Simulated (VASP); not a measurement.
# Cr (P6/mmm) in VASP: a series of runs

The runs below take Cr through single point, with LDA.

Program: VASP 6.6.1. These are calculated values, not measurements. Logs are shortened: lines on timing, memory, paths and dates and some standing lists are left out, and cuts for length are marked.

## Step 1: The cell of the first run

It takes space group P6/mmm (No. 191, hexagonal). Conventional cell: a = 4.152 Å, b = 4.152 Å, c = 2.230 Å, α = 90.00°, β = 90.00°, γ = 120.00°. Within 2.9 Å of Cr (site symmetry 6/mmm) lie 14 Cr at 2.23 to 2.64 Å. Cr (site symmetry -6m2) has 11 Cr at 2.23 to 2.64 Å within 2.9 Å.

This isn't the form of Cr at room conditions, which is bcc.

## Step 2: Single point, LDA

File INCAR:

```
ALGO     = Normal         # electronic algorithm
EDIFF    = 1E-6           # SCF threshold, eV
ENCUT    = 520            # plane-wave cutoff, eV
GGA      = CA             # functional
ISIF     = 2              # what is computed and relaxed
ISMEAR   = -1             # smearing method
LASPH    = T              # aspherical terms in the spheres
LCHARG   = F              # write CHGCAR
LREAL    = F              # projectors in reciprocal space
LWAVE    = F              # write WAVECAR
NBANDS   = 25             # bands
NELM     = 60             # most SCF steps
PREC     = Accurate       # precision mode
SIGMA    = 0.1            # smearing width, eV
```

File KPOINTS:

```
k-points
0
Gamma
  9 9 13
```

File POSCAR:

```
Cr
1.0
    4.1515035880      0.0000000000      0.0000000000
   -2.0757517940      3.5953075711      0.0000000000
    0.0000000000      0.0000000000      2.2300402052
Cr
3
Direct
    1.0000000000      0.0000000000      0.0000000000
    0.3333333333      0.6666666667      0.5000000000
    0.6666666667      0.3333333333      0.5000000000
```

Potentials or basis: VASP PAW LDA potentials, release 64 (Cr_pv).

Started as:

```bash
$ cat potpaw_LDA.64/Cr_pv/POTCAR > POTCAR
$ mpirun -np 1 vasp_std > vasp.out
```

OUTCAR:

```text
EDIFF = 1E-6
   ENCUT = 520
   GGA = CA
   ISIF = 2
   ISMEAR = -1
   LASPH = T
   LREAL = F
   NELM = 60
   PREC = Accurate

 ion  position               nearest neighbor table
   1  0.000  0.000  0.000-   2 2.64   3 2.64   2 2.64   3 2.64   2 2.64   2 2.64   3 2.64   3 2.64
                             3 2.64   3 2.64   2 2.64   2 2.64
   2  0.333  0.667  0.500-   3 2.40   3 2.40   3 2.40   1 2.64   1 2.64   1 2.64   1 2.64   1 2.64
                             1 2.64
   3  0.667  0.333  0.500-   2 2.40   2 2.40   2 2.40   1 2.64   1 2.64   1 2.64   1 2.64   1 2.64
                             1 2.64

  LATTYP: Found a hexagonal cell.
 ALAT       =     4.1515035880
 C/A-ratio  =     0.5371644653

  Lattice vectors:

 A1 = (   4.1515035880,   0.0000000000,   0.0000000000)
 A2 = (  -2.0757517940,   3.5953075711,   0.0000000000)
 A3 = (   0.0000000000,   0.0000000000,   2.2300402052)

Analysis of symmetry for initial positions (statically):
=====================================================================
 Subroutine PRICEL returns:
 Original cell was already a primitive cell.

 Routine SETGRP: Setting up the symmetry group for a
 hexagonal supercell.

 Subroutine GETGRP returns: Found 24 space group operations
 (whereof 24 operations were pure point group operations)
 out of a pool of 24 trial point group operations.

The static configuration has the point symmetry D_6h.

Analysis of symmetry for dynamics (positions and initial velocities):
=====================================================================
 Subroutine PRICEL returns:
 Original cell was already a primitive cell.

 Routine SETGRP: Setting up the symmetry group for a
 hexagonal supercell.

 Subroutine GETGRP returns: Found 24 space group operations
 (whereof 24 operations were pure point group operations)
 out of a pool of 24 trial point group operations.

The dynamic configuration has the point symmetry D_6h.

 Subroutine INISYM returns: Found 24 space group operations
 (whereof 24 operations are pure point group operations),
 and found     1 'primitive' translations

----------------------------------------------------------------------------------------

                                     Primitive cell

  volume of cell :      33.2854

  direct lattice vectors                    reciprocal lattice vectors
     4.151503588  0.000000000  0.000000000     0.240876583  0.139070160  0.000000000
    -2.075751794  3.595307571  0.000000000     0.000000000  0.278140320  0.000000000
[... 82 lines left out ...]
   LNONCOLLINEAR =      F non collinear calculations
   LSORBIT =      F    spin-orbit coupling
   LASPH  =      T    aspherical Exc in radial PAW
   ENCUT  =  520.0 eV  38.22 Ry    6.18 a.u.   7.72  7.72  4.15*2*pi/ulx,y,z
   NELM   =     60;   NELMIN=  2; NELMDL= -5     # of ELM steps
   EDIFF  = 0.1E-05   stopping-criterion for ELM
   LREAL  =      F    real-space projection
   EDIFFG = 0.1E-04   stopping-criterion for IOM
   NSW    =      0    number of steps for IOM
   IBRION =     -1    ionic relax: 0-MD 1-quasi-New 2-CG
   NFREE  =      0    steps in history (QN), initial steepest desc. (CG)
   ISIF   =      2    stress and relaxation
   ISYM   =      2    0-nonsym 1-usesym 2-fastsym
   POTIM  = 0.5000    time-step for ionic-motion
   TEBEG  =    0.0;   TEEND  =   0.0 temperature during run
   PSTRESS=    0.0 pullay stress
   NELECT =      36.0000    total number of electrons
   NUPDOWN=      -1.0000    fix difference up-down
   EMIN   =  10.00;   EMAX   =-10.00  energy-range for DOS
   EFERMI =   0.00;   METHOD = LEGACY
   ISMEAR =    -1;   SIGMA  =   0.10  broadening in eV -4-tet -1-fermi 0-gaus
   EFERMI_NEDOS =   21; number of points for ismear=-14 and -15
   IALGO  =     38    algorithm
   IMIX   =      4    mixing-type and parameters
     AMIX     =   0.40;   BMIX     =  1.00
     AMIX_MAG =   1.60;   BMIX_MAG =  1.00
  volume/ion in A,a.u.               =      11.10        74.87
  Fermi-wavevector in a.u.,A,eV,Ry     =   1.680445  3.175580 38.421425  2.823895
  Thomas-Fermi vector in A             =   2.764178
   LORBIT       =      0    0 simple, 1 ext, 2 COOP (PROOUT), +10 PAW based schemes
   GGA     = CA    functional components
   LHFCALC =     F    Hartree Fock is set to
   AEXX    =    0.0000 exact exchange contribution
   IVDW    =     0    specifies the selected vdW correction
   LEPSILON=     F    determine dielectric tensor
   LRPA    =     F    only Hartree local field effects (RPA)
 non-spin polarized calculation
  energy-cutoff  :      520.00
  volume of cell :       33.29
 maximum number of plane-waves:       920
 NGX is ok and might be reduce to    32
   NGX = 15   NGY = 15   NGZ =  9

 number of electron      36.0000013 magnetization

 Free energy of the ion-electron system (eV)
  ---------------------------------------------------
  ext. energy  EPLUGINS =         0.00000000
  ---------------------------------------------------
  free energy    TOTEN  =       -30.93151259 eV

  energy without entropy =      -30.79392647  energy(sigma->0) =      -30.86271953

 E-fermi :  11.3081     XC(G=0): -14.2057

 val. band max:       11.3073244523   @ k =   0.1111   0.1111   0.3846
 cond. band min:      11.3101326813   @ k =   0.0000   0.0000   0.3846
 fundamental gap:      0.0028082290
 Fermi energy:        11.3081198246

 k-point     1 :       0.0000    0.0000    0.0000
  band No.  band energies     occupation
      1     -31.5054      2.00000
      2     -31.5054      2.00000
      3     -31.4712      2.00000
      4     -31.4712      2.00000
      5     -30.8102      2.00000
      6     -30.8102      2.00000
[... 661 lines left out ...]
     24      13.4077      0.00000
     25      13.7487      0.00000

 [... further k-points ...]
[... 5 lines left out ...]
  --------------------------------------------------------------------------------------
  -------------------------------------------------------------------------------------
  Total        0.0528650      0.0528650      0.0923335      0.0000000     -0.0000000      0.0000000
  in kB        2.5446312      2.5446312      4.4444274      0.0000000     -0.0000000      0.0000000
  external PRESSURE =       3.1778966 kB  Pullay stress =       0.0000000 kB

 VOLUME and BASIS-vectors are now :
 -----------------------------------------------------------------------------
  energy-cutoff  :      520.00
  volume of cell :       33.29
      direct lattice vectors                 reciprocal lattice vectors
     4.151503588  0.000000000  0.000000000     0.240876583  0.139070160  0.000000000
    -2.075751794  3.595307571  0.000000000     0.000000000  0.278140320  0.000000000
     0.000000000  0.000000000  2.230040205     0.000000000  0.000000000  0.448422409

 POSITION                                       TOTAL-FORCE (eV/Angst)
 -----------------------------------------------------------------------------------
      0.00000      0.00000      0.00000        -0.000000      0.000000      0.000000
     -0.00000      2.39687      1.11502        -0.000000      0.000000      0.000000
      2.07575      1.19844      1.11502         0.000000     -0.000000     -0.000000
 -----------------------------------------------------------------------------------
    total drift:                               -0.000000      0.000000      0.000000

  FREE ENERGIE OF THE ION-ELECTRON SYSTEM (eV)
  ---------------------------------------------------
  free  energy   TOTEN  =       -30.9315125949 eV

  energy  without entropy=      -30.7939264730  energy(sigma->0) =      -30.86271953
```

Run time: 63 s. Hardware: 1 thread of AMD EPYC 7R43 (Zen 3), shared host; peak memory 0.13 GiB.

Results:

```
Free energy            : -30.9315 eV
Pressure               : 0.3 GPa
Band gap on the k mesh : zero (bands 18 and 19 overlap by 0.87 eV)
```

Stress tensor (GPa, compression positive):
```
0.25 0.00 0.00
0.00 0.25 0.00
0.00 0.00 0.44
```

Caveat: the run has no spin polarisation.

(Part 1 of 3 ends here.)
